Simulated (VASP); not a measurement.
# CdPd3 (Pm-3m) in VASP: relaxation of volume and atoms at fixed shape with LDA

Aim: the relaxation of volume and atoms at fixed shape of CdPd3 with LDA.

All numbers are computed with VASP 6.6.1; they aren't measurements. Logs are shortened: lines on timing, memory, paths and dates and some standing lists are left out, and cuts for length are marked.

## (1) The cell of the first run

Symmetry: Pm-3m, No. 221, cubic system. The conventional cell has a = 3.997 Å, b = 3.997 Å, c = 3.997 Å, α = 90.00°, β = 90.00°, γ = 90.00°. Within 3.7 Å of Cd (site symmetry m-3m) lie 12 Pd at 2.83 Å. Pd (site symmetry 4/mmm) has 4 Cd at 2.83 Å and 8 Pd at 2.83 Å within 3.7 Å.

## (2) Relaxation of volume and atoms at fixed shape, LDA

File INCAR:

```
  PREC = Accurate
  ENCUT = 630
  EDIFF = 1E-7
  ISMEAR = 0
  SIGMA = 0.1
  LREAL = False
  LASPH = True
  NELM = 120
  ALGO = Normal
  ISIF = 8
  LWAVE = False
  LCHARG = False
  IBRION = 2
  NSW = 80
  EDIFFG = -0.02
  GGA_COMPAT = False
  NELMIN = 4
```

File KPOINTS:

```
regular mesh
0
Gamma
  6 6 6
```

File POSCAR:

```
CdPd3
1.0
    3.9969730000      0.0000000000      0.0000000000
    0.0000000000      3.9969730000      0.0000000000
    0.0000000000      0.0000000000      3.9969730000
Cd Pd
1 3
Direct
    0.0000000000      0.0000000000      0.0000000000
    0.0000000000      0.5000000000      0.5000000000
    0.5000000000      0.0000000000      0.5000000000
    0.5000000000      0.5000000000      0.0000000000
```

Potentials or basis: VASP PAW LDA potentials, release 64 (Cd_sv_GW, Pd_sv_GW).

On the command line:

```
cat potpaw_LDA.64/Cd_sv_GW/POTCAR potpaw_LDA.64/Pd_sv_GW/POTCAR > POTCAR
mpirun -np 1 vasp_std > vasp.out
```

OUTCAR:

```text
PREC = Accurate
   ENCUT = 630
   EDIFF = 1E-7
   ISMEAR = 0
   LREAL = False
   LASPH = True
   NELM = 120
   ISIF = 8
   IBRION = 2
   NSW = 80
   EDIFFG = -0.02
   NELMIN = 4

 ion  position               nearest neighbor table
   1  0.000  0.000  0.000-
   2  0.000  0.500  0.500-
   3  0.500  0.000  0.500-
   4  0.500  0.500  0.000-

  LATTYP: Found a simple cubic cell.
 ALAT       =     3.9969730000

  Lattice vectors:

 A1 = (   3.9969730000,   0.0000000000,   0.0000000000)
 A2 = (   0.0000000000,   3.9969730000,   0.0000000000)
 A3 = (   0.0000000000,   0.0000000000,   3.9969730000)

Analysis of symmetry for initial positions (statically):
=====================================================================
 Subroutine PRICEL returns:
 Original cell was already a primitive cell.

 Routine SETGRP: Setting up the symmetry group for a
 simple cubic supercell.

 Subroutine GETGRP returns: Found 48 space group operations
 (whereof 48 operations were pure point group operations)
 out of a pool of 48 trial point group operations.

The static configuration has the point symmetry O_h .

Analysis of symmetry for dynamics (positions and initial velocities):
=====================================================================
 Subroutine PRICEL returns:
 Original cell was already a primitive cell.

 Routine SETGRP: Setting up the symmetry group for a
 simple cubic supercell.

 Subroutine GETGRP returns: Found 48 space group operations
 (whereof 48 operations were pure point group operations)
 out of a pool of 48 trial point group operations.

The dynamic configuration has the point symmetry O_h .

 Subroutine INISYM returns: Found 48 space group operations
 (whereof 48 operations are pure point group operations),
 and found     1 'primitive' translations

----------------------------------------------------------------------------------------

                                     Primitive cell

  volume of cell :      63.8548

  direct lattice vectors                    reciprocal lattice vectors
     3.996973000  0.000000000  0.000000000     0.250189331  0.000000000  0.000000000
     0.000000000  3.996973000  0.000000000     0.000000000  0.250189331  0.000000000
[... 70 lines left out ...]
   dimension x,y,z NGXF=    72 NGYF=   72 NGZF=   72
   ions per type =               1   3
   NGX,Y,Z   is equivalent  to a cutoff of  14.97, 14.97, 14.97 a.u.
   NGXF,Y,Z  is equivalent  to a cutoff of  29.95, 29.95, 29.95 a.u.
 SYSTEM =  unknown system
   PREC   = accura    normal or accurate (medium, high low for compatibility)
   ISTART =      0    job   : 0-new  1-cont  2-samecut
   ICHARG =      2    charge: 1-file 2-atom 10-const
   ISPIN  =      1    spin polarized calculation?
   LNONCOLLINEAR =      F non collinear calculations
   LSORBIT =      F    spin-orbit coupling
   LASPH  =      T    aspherical Exc in radial PAW
   ENCUT  =  630.0 eV  46.30 Ry    6.80 a.u.   8.18  8.18  8.18*2*pi/ulx,y,z
   NELM   =    120;   NELMIN=  4; NELMDL= -5     # of ELM steps
   EDIFF  = 0.1E-06   stopping-criterion for ELM
   LREAL  =      F    real-space projection
   EDIFFG = -.2E-01   stopping-criterion for IOM
   NSW    =     80    number of steps for IOM
   IBRION =      2    ionic relax: 0-MD 1-quasi-New 2-CG
   NFREE  =      1    steps in history (QN), initial steepest desc. (CG)
   ISIF   =      8    stress and relaxation
   ISYM   =      2    0-nonsym 1-usesym 2-fastsym
   POTIM  = 0.5000    time-step for ionic-motion
   TEBEG  =    0.0;   TEEND  =   0.0 temperature during run
   PSTRESS=    0.0 pullay stress
   NELECT =      74.0000    total number of electrons
   NUPDOWN=      -1.0000    fix difference up-down
   EMIN   =  10.00;   EMAX   =-10.00  energy-range for DOS
   EFERMI =   0.00;   METHOD = LEGACY
   ISMEAR =     0;   SIGMA  =   0.10  broadening in eV -4-tet -1-fermi 0-gaus
   EFERMI_NEDOS =   21; number of points for ismear=-14 and -15
   IALGO  =     38    algorithm
   IMIX   =      4    mixing-type and parameters
     AMIX     =   0.40;   BMIX     =  1.00
     AMIX_MAG =   1.60;   BMIX_MAG =  1.00
  volume/ion in A,a.u.               =      15.96       107.73
  Fermi-wavevector in a.u.,A,eV,Ry     =   1.719574  3.249524 40.231537  2.956935
  Thomas-Fermi vector in A             =   2.796175
   LORBIT       =      0    0 simple, 1 ext, 2 COOP (PROOUT), +10 PAW based schemes
   GGA     = CA    functional components
   LHFCALC =     F    Hartree Fock is set to
   AEXX    =    0.0000 exact exchange contribution
   IVDW    =     0    specifies the selected vdW correction
   LEPSILON=     F    determine dielectric tensor
   LRPA    =     F    only Hartree local field effects (RPA)
 conjugate gradient relaxation of ions
 non-spin polarized calculation
 Gauss-broadening in eV      SIGMA  =   0.10
  energy-cutoff  :      630.00
  volume of cell :       63.85
 maximum number of plane-waves:      2320
 NGX is ok and might be reduce to    36

--------------------------------------- Ionic step        1  -------------------------------------------

 number of electron      73.9999974 magnetization

 Free energy of the ion-electron system (eV)
  ---------------------------------------------------
  ext. energy  EPLUGINS =         0.00000000
  ---------------------------------------------------
  free energy    TOTEN  =       -17.52808837 eV

  energy without entropy =      -17.49721725  energy(sigma->0) =      -17.51265281

------------------------ aborting loop because EDIFF is reached ----------------------------------------

  FORCE on cell =-STRESS in cart. coord.  units (eV):
  Direction    XX          YY          ZZ          XY          YZ          ZX
  --------------------------------------------------------------------------------------
  -------------------------------------------------------------------------------------
  Total       -3.9333431     -3.9333431     -3.9333431      0.0000000     -0.0000000      0.0000000
  in kB      -98.6912771    -98.6912771    -98.6912771      0.0000000     -0.0000000      0.0000000
  external PRESSURE =     -98.6912771 kB  Pullay stress =       0.0000000 kB
[... 101 lines left out ...]
--------------------------------------- Ionic step        4  -------------------------------------------

 number of electron      74.0000010 magnetization

 Free energy of the ion-electron system (eV)
  ---------------------------------------------------
  ext. energy  EPLUGINS =         0.00000000
  ---------------------------------------------------
  free energy    TOTEN  =       -17.65067850 eV

  energy without entropy =      -17.62089935  energy(sigma->0) =      -17.63578893

 E-fermi :   8.2886     XC(G=0): -13.7772

 val. band max:        8.2761675620   @ k =   0.5000   0.5000   0.5000
 cond. band min:       8.3198973303   @ k =   0.3333   0.3333   0.3333
 fundamental gap:      0.0437297683
 Fermi energy:         8.2886320983

 k-point     1 :       0.0000    0.0000    0.0000
  band No.  band energies     occupation
      1     -93.1661      2.00000
      2     -75.2031      2.00000
      3     -75.1511      2.00000
      4     -75.1511      2.00000
      5     -54.5438      2.00000
      6     -54.5438      2.00000
[... 960 lines left out ...]
  FREE ENERGIE OF THE ION-ELECTRON SYSTEM (eV)
  ---------------------------------------------------
  free  energy   TOTEN  =       -17.6506785040 eV

  energy  without entropy=      -17.6208993474  energy(sigma->0) =      -17.63578893

 reached required accuracy - stopping structural energy minimisation
```

OSZICAR:

```text
N       E                     dE             d eps       ncg     rms          rms(c)
DAV:   1     0.222752036837E+04    0.22275E+04   -0.45933E+04  1760   0.277E+03
DAV:   2     0.263140372299E+03   -0.19644E+04   -0.19204E+04  1760   0.120E+03
DAV:   3    -0.110362714973E+01   -0.26424E+03   -0.25600E+03  2744   0.523E+02
[... 42 lines left out ...]
DAV:   3    -0.176506745271E+02    0.10495E-03   -0.60292E-04  2452   0.454E-01    0.141E-01
DAV:   4    -0.176506752756E+02   -0.74851E-06   -0.69694E-05  2468   0.111E-01    0.772E-02
DAV:   5    -0.176506772954E+02   -0.20198E-05   -0.87867E-06  2800   0.325E-02    0.324E-02
DAV:   6    -0.176506784482E+02   -0.11528E-05   -0.20918E-06  2332   0.145E-02    0.652E-03
DAV:   7    -0.176506785040E+02   -0.55757E-07   -0.11124E-07  1116   0.577E-03
   4 F= -.17650679E+02 E0= -.17635789E+02  d E =-.122590E+00
```

CONTCAR:

```text
CdPd3
   1.00000000000000
     3.9175199829172027    0.0000000000000000    0.0000000000000000
     0.0000000000000000    3.9175199829172027    0.0000000000000000
     0.0000000000000000    0.0000000000000000    3.9175199829172027
  Cd              Pd
     1     3
Direct
     0.0000000000000000    0.0000000000000000    0.0000000000000000
     0.0000000000000000    0.5000000000000000    0.5000000000000000
     0.5000000000000000    0.0000000000000000    0.5000000000000000
     0.5000000000000000    0.5000000000000000    0.0000000000000000

  0.00000000E+00  0.00000000E+00  0.00000000E+00
  0.00000000E+00  0.00000000E+00  0.00000000E+00
  0.00000000E+00  0.00000000E+00  0.00000000E+00
  0.00000000E+00  0.00000000E+00  0.00000000E+00
```

Wall time 6.8 min (1 thread of AMD EPYC 7R43 (Zen 3), shared host); peak memory 0.2 GiB.

Results:

```
Free energy                           : -17.6507 eV
Relaxed volume                        : 15.03 Å³/atom
Relaxed cell                          : a = 3.918 Å, b = 3.918 Å, c = 3.918 Å, α = 90.00°, β = 90.00°, γ = 90.00°
Space group after relaxing (to 0.1 Å) : Pm-3m (No. 221)
Energy gained by relaxing             : 30.6 meV/atom
Ionic steps                           : 4
Pressure after relaxing               : 0.0 GPa
Band gap on the k mesh                : zero (bands 37 and 38 overlap by 0.59 eV)
```

Step by step:
| step | energy change (eV) | largest force (eV/Å) | pressure (GPa) | volume (Å³) |
| --- | --- | --- | --- | --- |
| 1 | 0.0000 | 0.0000 | -9.87 | 63.85 |
| 2 | 0.1625 | 0.0000 | 20.23 | 55.19 |
| 3 | -0.1225 | 0.0000 | -0.26 | 60.19 |
| 4 | -0.1226 | 0.0000 | -0.03 | 60.12 |

Final structure:
```
Cd Pd
1.0
     3.91752    0.00000    0.00000
     0.00000    3.91752    0.00000
     0.00000    0.00000    3.91752
Cd Pd
1 3
Direct
  0.00000 0.00000 0.00000
  0.00000 0.50000 0.50000
  0.50000 0.00000 0.50000
  0.50000 0.50000 0.00000
```

The gap in the log of VASP goes by the Fermi energy; the results here count the filled bands.